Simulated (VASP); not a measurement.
A run of VASP 6.6.1 is set up as follows.

File INCAR:

```
PREC = Accurate
ENCUT = 400
EDIFF = 1E-6
ISMEAR = 0
SIGMA = 0.05
LREAL = F
LASPH = T
NELM = 120
ALGO = Normal
ISIF = 2
LWAVE = F
LCHARG = T
GGA = PS
LELF = T
LVHAR = T
NBANDS = 48
GGA_COMPAT = F
```

File KPOINTS:

```
regular mesh
0
Gamma
  2 2 2
```

File POSCAR:

```
Si
1.0
    0.0000000000      5.4300000000      5.4300000000
    5.4300000000      0.0000000000      5.4300000000
    5.4300000000      5.4300000000      0.0000000000
Si
17
Direct
   -0.0260220074     -0.0258689687      0.0777579190
    0.1317619705      0.1308190608      0.1304291897
    0.0184953039      0.0168378453      0.5046538674
    0.1016178637      0.1011528545      0.6962399632
    0.0066045120      0.5021754144     -0.0108334254
    0.1320487109      0.6069680479      0.1303050645
    0.0188826888      0.4601171271      0.5045268877
    0.1360306630      0.6237321363      0.6168930939
    0.5029991713      0.0054500000     -0.0111722836
    0.6067927256      0.1318505525      0.1299336096
    0.4604127993      0.0180886740      0.5041639963
    0.6246160221      0.1354922652      0.6166064457
    0.5032527624      0.5030988029     -0.0113021179
    0.6354857274      0.6343822284      0.0962231123
    0.5106335175      0.5101283610      0.4693541436
    0.6246005525      0.6236618785      0.6164992634
    0.8356999079      0.8359606814      0.4922649171
```

Potentials or basis: VASP PAW PBE potentials, release 64 (Si).

Run with:

```bash
$ cat potpaw_PBE.64/Si/POTCAR > POTCAR
$ mpirun -np 1 vasp_std > vasp.out
```

(1) Estimate the largest force.

(2) Estimate the pressure.

Answers

(1) 0.040 eV/Å.

(2) 2.5 GPa.

Caveat: the k points lie up to 0.50 Å⁻¹ apart; the PAW data sets were made with another functional, which shifts forces and pressure a little.

The PBEsol single point behind this (17 atoms in its input) took 2.7 min of wall time on one MPI rank of Intel Xeon (Emerald Rapids). The host was shared with other jobs, which can slow a run.
